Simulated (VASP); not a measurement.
The system is AlN.

```
Al N
1.0
    -4.67067   -2.69661   -4.98365
     0.00000    5.39323   -4.98365
     4.67067   -2.69661   -4.98365
Al N
18 18
Cartesian
  -0.0425 3.5880 -7.5520
  3.1657 -1.8148 -7.4815
  -1.5351 0.8725 -12.4954
  1.6460 0.9469 -7.4956
  -3.1293 -1.8013 -7.4823
  1.5597 0.9275 -12.4762
  0.0330 -1.8787 -12.5076
  0.0203 -1.7339 -7.4790
  -1.5701 0.9221 -7.4688
  3.1119 1.7700 -9.9590
  1.5495 -0.8240 -5.0181
  -3.1478 1.7858 -9.9856
  -0.0050 1.8102 -4.9220
  -0.0889 -3.5526 -10.0401
  0.0613 1.7869 -10.0682
  -1.4712 -0.9127 -9.9838
  -1.5440 -0.8941 -5.0410
  1.6057 -0.9232 -9.9981
  0.0958 3.6135 -5.5179
  3.1952 -1.7942 -5.5856
  -1.5566 0.8736 -10.5520
  1.5800 0.8623 -5.5614
  -3.0457 -1.8277 -5.6284
  1.5651 0.8922 -10.5471
  0.0493 -1.7930 -10.5048
  -0.0111 -1.7817 -5.5243
  -1.5738 0.8605 -5.5479
  -1.6034 -0.8375 -3.0564
  1.6485 -0.8484 -8.1151
  1.5044 -0.8391 -3.0905
  0.0159 1.7696 -8.0856
  0.0271 1.8249 -3.0935
  -0.0315 -3.5926 -8.1110
  3.0896 1.7951 -8.0789
  -1.5366 -0.9529 -8.0325
  -3.0404 1.7757 -8.0790
```

| Item | Value |
| --- | --- |
| Program | VASP 6.6.1 |
| Task | relaxation of the atoms |
| Functional | PBEsol |
| Potentials or basis | VASP PAW PBE potentials, release 64 (Al, N) |
| Cutoff | 520 eV |
| k mesh | 2 × 2 × 2, shifted |
| Occupations | gaussian, width 0.02 eV |
| Spin | no spin polarisation |

At the start: pressure 1.7 GPa; volume 10.46 Å³/atom.

Where does the relaxation end?

Over 14 steps the energy falls by 55.0 meV/atom at a fixed cell; space group P1 (No. 1, to 0.1 Å) before, P6_3mc (No. 186, to 0.1 Å).

Step by step:
```
step  energy change (eV)  largest force (eV/Å)  pressure (GPa)
   1              0.0000                3.6029            1.65
   2             -1.1509                2.2116            0.67
   3             -1.7367                0.9871            0.10
   4             -1.9109                0.5069            0.01
   5             -1.9231                0.3956           -0.01
   6             -1.9582                0.1561           -0.02
   7             -1.9592                0.1822           -0.02
   8             -1.9712                0.0997           -0.02
   9             -1.9725                0.1108           -0.02
  10             -1.9776                0.0628           -0.02
  11             -1.9778                0.0642           -0.02
  12             -1.9792                0.0433           -0.01
  13             -1.9792                0.0422           -0.01
  14             -1.9798                0.0195           -0.02
```

Final structure:
```
Al N
1.0
    -4.67067   -2.69661   -4.98365
     0.00000    5.39323   -4.98365
     4.67067   -2.69661   -4.98365
Al N
18 18
Direct
  0.27677 0.94561 0.28019
  0.27679 0.27890 0.94686
  0.94343 0.94559 0.61366
  0.27663 0.61223 0.61366
  0.94333 0.27891 0.28010
  0.61020 0.94555 0.94707
  0.94334 0.61217 0.94689
  0.61023 0.27899 0.61355
  0.61005 0.61228 0.28021
  0.22135 0.89004 0.89128
  0.22123 0.22342 0.55804
  0.88817 0.88990 0.22470
  0.22110 0.55649 0.22482
  0.88785 0.22337 0.89141
  0.55463 0.88995 0.55803
  0.88768 0.55671 0.55819
  0.55463 0.22334 0.22463
  0.55421 0.55670 0.89150
  0.14964 0.81810 0.15293
  0.14938 0.15162 0.81957
  0.81621 0.81822 0.48628
  0.14928 0.48478 0.48640
  0.81610 0.15144 0.15293
  0.48288 0.81833 0.81967
  0.81574 0.48492 0.81970
  0.48285 0.15159 0.48622
  0.48264 0.48489 0.15301
  0.42721 0.09612 0.09730
  0.42714 0.42936 0.76400
  0.09379 0.09613 0.43061
  0.42716 0.76265 0.43075
  0.09384 0.42935 0.09728
  0.76055 0.09594 0.76409
  0.09392 0.76270 0.76408
  0.76059 0.42942 0.43056
  0.76060 0.76261 0.09751
```

Caveat: the PAW data sets were made with another functional, which shifts forces and pressure a little.

The PBEsol relaxation behind this (36 atoms in its input) needed 9.2 min (wall time) on one NVIDIA H100 GPU, with one MPI rank of AMD EPYC 7R13 (Zen 3). Command: `mpirun -np 1 vasp_std > vasp.out`. The host and GPU were shared with other jobs, which can slow a run.
